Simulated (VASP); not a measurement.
# Si3O (R-3c) in VASP: electric field gradients with PBEsol

Aim: the electric field gradients of Si3O with PBEsol.

Program: VASP 6.6.1. These are calculated values, not measurements. Logs are shortened: lines on timing, memory, paths and dates and some standing lists are left out, and cuts for length are marked.

### Step 1. The cell of the first run

Symmetry: R-3c, No. 167, trigonal system. The conventional cell has a = 5.483 Å, b = 5.483 Å, c = 11.526 Å, α = 90.00°, β = 90.00°, γ = 120.00°. Si (site symmetry 2) has 2 O at 2.23 Å and 8 Si at 2.50 to 2.78 Å within 3.0 Å. Within 3.0 Å of O (site symmetry -3) lie 6 Si at 2.23 Å.

### Step 2. Electric field gradients, PBEsol

Contents of INCAR:

```
SYSTEM = Si3O
PREC = Accurate
ENCUT = 520
EDIFF = 1E-8
ISMEAR = -1
SIGMA = 0.15
LREAL = .FALSE.
LASPH = .TRUE.
NELM = 120
ALGO = Normal
ISIF = 2
LWAVE = .FALSE.
LCHARG = .FALSE.
GGA = PS
LEFG = .TRUE.
NBANDS = 28
GGA_COMPAT = .FALSE.
```

Contents of KPOINTS:

```
Automatic mesh
0
G
  12 12 12
  0 0 0
```

Contents of POSCAR:

```
Si3O
1.0
    2.7415720599      1.5828473668      3.8419834849
   -2.7415720599      1.5828473668      3.8419834849
    0.0000000000     -3.1656947336      3.8419834849
Si O
6 2
Direct
    0.0228300114      0.4771699886      0.7500000000
    0.7500000000      0.0228300114      0.4771699886
    0.4771699886      0.7500000000      0.0228300114
    0.9771699886      0.5228300114      0.2500000000
    0.2500000000      0.9771699886      0.5228300114
    0.5228300114      0.2500000000      0.9771699886
    0.5000000000      0.5000000000      0.5000000000
    0.0000000000      0.0000000000      0.0000000000
```

Potentials or basis: VASP PAW PBE potentials, release 64 (Si, O).

The run is started by

```bash
> cat potpaw_PBE.64/Si/POTCAR potpaw_PBE.64/O/POTCAR > POTCAR
> mpirun -np 1 vasp_std > vasp.out
```

OUTCAR:

```text
SYSTEM = Si3O
   PREC = Accurate
   ENCUT = 520
   EDIFF = 1E-8
   ISMEAR = -1
   LREAL = .FALSE.
   LASPH = .TRUE.
   NELM = 120
   ISIF = 2
   GGA = PS

 ion  position               nearest neighbor table
   1  0.023  0.477  0.750-   7 2.23   8 2.23   4 2.50   4 2.50   2 2.59   3 2.59   5 2.78   6 2.78
                             5 2.78   6 2.78
   2  0.750  0.023  0.477-   7 2.23   8 2.23   5 2.50   5 2.50   1 2.59   3 2.59   4 2.78   6 2.78
                             6 2.78   4 2.78
   3  0.477  0.750  0.023-   8 2.23   7 2.23   6 2.50   6 2.50   1 2.59   2 2.59   4 2.78   5 2.78
                             5 2.78   4 2.78
   4  0.977  0.523  0.250-   7 2.23   8 2.23   1 2.50   1 2.50   6 2.59   5 2.59   2 2.78   3 2.78
                             3 2.78   2 2.78
   5  0.250  0.977  0.523-   7 2.23   8 2.23   2 2.50   2 2.50   4 2.59   6 2.59   1 2.78   3 2.78
                             3 2.78   1 2.78
   6  0.523  0.250  0.977-   8 2.23   7 2.23   3 2.50   3 2.50   4 2.59   5 2.59   1 2.78   2 2.78
                             2 2.78   1 2.78
   7  0.500  0.500  0.500-   2 2.23   5 2.23   4 2.23   1 2.23   3 2.23   6 2.23
   8  0.000  0.000  0.000-   3 2.23   6 2.23   4 2.23   1 2.23   5 2.23   2 2.23

  LATTYP: Found a trigonal (rhomboedric) cell.
 ALAT       =     4.9781984939
 COS(alpha) =     0.3934244393

  Lattice vectors:

 A1 = (   2.7415720599,   1.5828473668,   3.8419834849)
 A2 = (  -2.7415720599,   1.5828473668,   3.8419834849)
 A3 = (   0.0000000000,  -3.1656947336,   3.8419834849)

Analysis of symmetry for initial positions (statically):
=====================================================================
 Subroutine PRICEL returns:
 Original cell was already a primitive cell.

 Routine SETGRP: Setting up the symmetry group for a
 trigonal (rhombohedral) supercell.

 Subroutine GETGRP returns: Found 12 space group operations
 (whereof  6 operations were pure point group operations)
 out of a pool of 12 trial point group operations.

The static configuration has the point symmetry S_6 .
 The point group associated with its full space group is D_3d.

Analysis of symmetry for dynamics (positions and initial velocities):
=====================================================================
 Subroutine PRICEL returns:
 Original cell was already a primitive cell.

 Routine SETGRP: Setting up the symmetry group for a
 trigonal (rhombohedral) supercell.
[... 923 lines left out ...]
  --------------------------------------------------------------------------------------
  -------------------------------------------------------------------------------------
  Total        0.1053114      0.1053114      0.0573183      0.0000000      0.0000000     -0.0000000
  in kB        1.6867107      1.6867107      0.9180333      0.0000000      0.0000000     -0.0000000
  external PRESSURE =       1.4304849 kB  Pullay stress =       0.0000000 kB

 VOLUME and BASIS-vectors are now :
 -----------------------------------------------------------------------------
  energy-cutoff  :      520.00
  volume of cell :      100.03
      direct lattice vectors                 reciprocal lattice vectors
     2.741572060  1.582847367  3.841983485     0.182377114  0.105295476  0.086760741
    -2.741572060  1.582847367  3.841983485    -0.182377114  0.105295476  0.086760741
     0.000000000 -3.165694734  3.841983485     0.000000000 -0.210590952  0.086760741

 POSITION                                       TOTAL-FORCE (eV/Angst)
 -----------------------------------------------------------------------------------
     -1.24561     -1.58285      4.80248         0.000333     -0.000000      0.000000
      1.99359     -0.28730      4.80248        -0.000166      0.000288     -0.000000
     -0.74798      1.87015      4.80248        -0.000166     -0.000288     -0.000000
      1.24561      1.58285      6.72347        -0.000333      0.000000     -0.000000
     -1.99359      0.28730      6.72347         0.000166     -0.000288     -0.000000
      0.74798     -1.87015      6.72347         0.000166      0.000288     -0.000000
      0.00000      0.00000      5.76298         0.000000     -0.000000     -0.000000
      0.00000      0.00000      0.00000         0.000000      0.000000     -0.000000
 -----------------------------------------------------------------------------------
    total drift:                               -0.000000      0.000000      0.000000

  FREE ENERGIE OF THE ION-ELECTRON SYSTEM (eV)
  ---------------------------------------------------
  free  energy   TOTEN  =       -44.6477655892 eV

  energy  without entropy=      -44.4005861367  energy(sigma->0) =      -44.52417586

 Electric field gradients (V/A^2)
---------------------------------------------------------------------
 ion       V_xx      V_yy      V_zz      V_xy      V_xz      V_yz
---------------------------------------------------------------------
   1      -2.521    22.638   -20.117     0.000    -0.000    32.500
   2      16.348     3.769   -20.117    10.894   -28.146   -16.250
   3      16.348     3.769   -20.117   -10.894    28.146   -16.250
   4      -2.521    22.638   -20.117    -0.000     0.000    32.500
   5      16.348     3.769   -20.117    10.894   -28.146   -16.250
   6      16.348     3.769   -20.117   -10.894    28.146   -16.250
   7      23.376    23.376   -46.752     0.000    -0.000     0.000
   8      23.376    23.376   -46.752     0.000     0.000     0.000
---------------------------------------------------------------------

 Electric field gradients after diagonalization (V/A^2)
 (convention: |V_zz| > |V_xx| > |V_yy|)
----------------------------------------------------------------------
 ion       V_xx      V_yy      V_zz     asymmetry (V_yy - V_xx)/ V_zz
----------------------------------------------------------------------
   1     -37.640    -2.521    40.161       0.874
   2     -37.640    -2.521    40.161       0.874
   3     -37.640    -2.521    40.161       0.874
   4     -37.640    -2.521    40.161       0.874
   5     -37.640    -2.521    40.161       0.874
   6     -37.640    -2.521    40.161       0.874
   7      23.376    23.376   -46.752       0.000
   8      23.376    23.376   -46.752       0.000
----------------------------------------------------------------------

           NMR quadrupolar parameters

 Cq : quadrupolar parameter    Cq=e*Q*V_zz/h
 eta: asymmetry parameters     (V_yy - V_xx)/ V_zz
 Q  : nuclear electric quadrupole moment in mb (millibarn)
----------------------------------------------------------------------
 ion       Cq(MHz)       eta       Q (mb)
----------------------------------------------------------------------
   1       0.097       0.874       1.000
   2       0.097       0.874       1.000
   3       0.097       0.874       1.000
   4       0.097       0.874       1.000
   5       0.097       0.874       1.000
   6       0.097       0.874       1.000
   7      -0.113       0.000       1.000
   8      -0.113       0.000       1.000
----------------------------------------------------------------------
```

It took 5.4 min on 1 thread of Intel Xeon 6975P-C (Granite Rapids), shared host; peak memory 0.51 GiB.

Results:

```yaml
Free_energy: -44.6478 eV
Pressure: 0.1 GPa
Band_gap_on_the_k_mesh: zero (bands 18 and 19 overlap by 1.35 eV)
Largest_electric_field_gradient_by_atom: Si +40.2; O -46.8 V/Å²
```

Stress tensor (GPa, compression positive):
```
0.17 0.00 0.00
0.00 0.17 0.00
0.00 0.00 0.09
```

Electric field gradients, principal values (V/Å²):
| atom | least | middle | greatest (by size) |
| --- | --- | --- | --- |
| 1 Si | -2.521 | -37.640 | 40.161 |
| 2 Si | -2.521 | -37.640 | 40.161 |
| 3 Si | -2.521 | -37.640 | 40.161 |
| 4 Si | -2.521 | -37.640 | 40.161 |
| 5 Si | -2.521 | -37.640 | 40.161 |
| 6 Si | -2.521 | -37.640 | 40.161 |
| 7 O | 23.376 | 23.376 | -46.752 |
| 8 O | 23.376 | 23.376 | -46.752 |

Caveat: without QUAD_EFG the Cq values of the log hold for a quadrupole moment of 1 mb, not for the nuclei; the PAW data sets were made with another functional, which shifts forces and pressure a little.
